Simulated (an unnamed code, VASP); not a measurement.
## Two plane-wave programs on CaO

The input INCAR:

```
PREC = Accurate ; ENCUT = 600
EDIFF = 1E-7 ; ISMEAR = 0
SIGMA = 0.02 ; LREAL = False
LASPH = True ; NELM = 120
ALGO = Normal ; ISIF = 3
LWAVE = False ; LCHARG = False
GGA = PS ; IBRION = 2
NSW = 100 ; EDIFFG = -0.002
GGA_COMPAT = False ; NELMIN = 4
```

Contents of KPOINTS:

```
regular mesh
0
Gamma
  8 8 8
```

POSCAR

```
CaO
1.0
    0.0000000000      2.4035557000      2.4035557000
    2.4035557000      0.0000000000      2.4035557000
    2.4035557000      2.4035557000      0.0000000000
Ca O
1 1
Direct
    0.0000000000      0.0000000000      0.0000000000
    0.5000000000      0.5000000000      0.5000000000
```

Input for the unnamed code:

```yaml
crystal:
  lattice:
    - [0.0, 2.4035557, 2.4035557]
    - [2.4035557, 0.0, 2.4035557]
    - [2.4035557, 2.4035557, 0.0]
  atoms:
    - { symbol: Ca, position: [0.0, 0.0, 0.0] }
    - { symbol: O, position: [0.5, 0.5, 0.5] }
basis:
  ecutwfc: 420
kpoints:
  mp_grid: { grid: [8, 8, 8] }
hamiltonian:
  xc: pbesol
scf:
  occupations: { method: gaussian, width: 0.02 }
output:
  forces: true
  stress: true
  eigenvalues: true
  write_density: true
  write_potential: true
  elf: true
  volumetric_format: npy
relax:
  adjacent_minimum: "off"
  f_tol: 0.002
  max_steps: 80
  cell: { stress_tol: 0.02 }
```

Alike in both runs: task relaxation of cell and atoms; functional PBEsol; k mesh 8 × 8 × 8; occupations gaussian, width 0.02 eV; no spin polarisation.

|  | VASP | unnamed code |
| --- | --- | --- |
| version | VASP 6.6.1 | unnamed code |
| potentials or method | VASP PAW PBE potentials, release 64 (Ca_sv, O) | scalar-relativistic, plane waves, PAW |
| plane-wave cutoff (eV) | 600 | 420 |
| valence electrons in the cell | 16 | 16 |

|  | VASP | unnamed code | unnamed code less VASP |
| --- | --- | --- | --- |
| gap on the k mesh at the Fermi level, each at its own relaxed structure (eV) | 3.53 | 3.54 | +0.018 |
| relaxed volume (Å³/atom) | 13.61 | 13.54 | -0.065 |
| relaxed length of the cell vector where the two differ most in proportion (Å) | 3.376 | 3.371 | -0.0053 |

VASP's potentials were made for PBE, not for PBEsol.

Time and hardware:

|  | unnamed code | VASP |
| --- | --- | --- |
| wall time | 4.2 s | not given |
| run on | 4 threads | 1 core |
| processor | Intel Xeon at 2.7 GHz | Intel Xeon 8259CL |
| launch command | `dft run input.yaml --threads 4 --pin off --max-ram 8192MiB --backend cpu --events-out ev --progress --plain --runs-dir out` | `mpirun -np 1 vasp_std > vasp.out` |

Each time is that of a single run on a shared host, so it is rough. The unnamed code's time covers its whole relaxation, of 7 steps. The unnamed code was a development build.
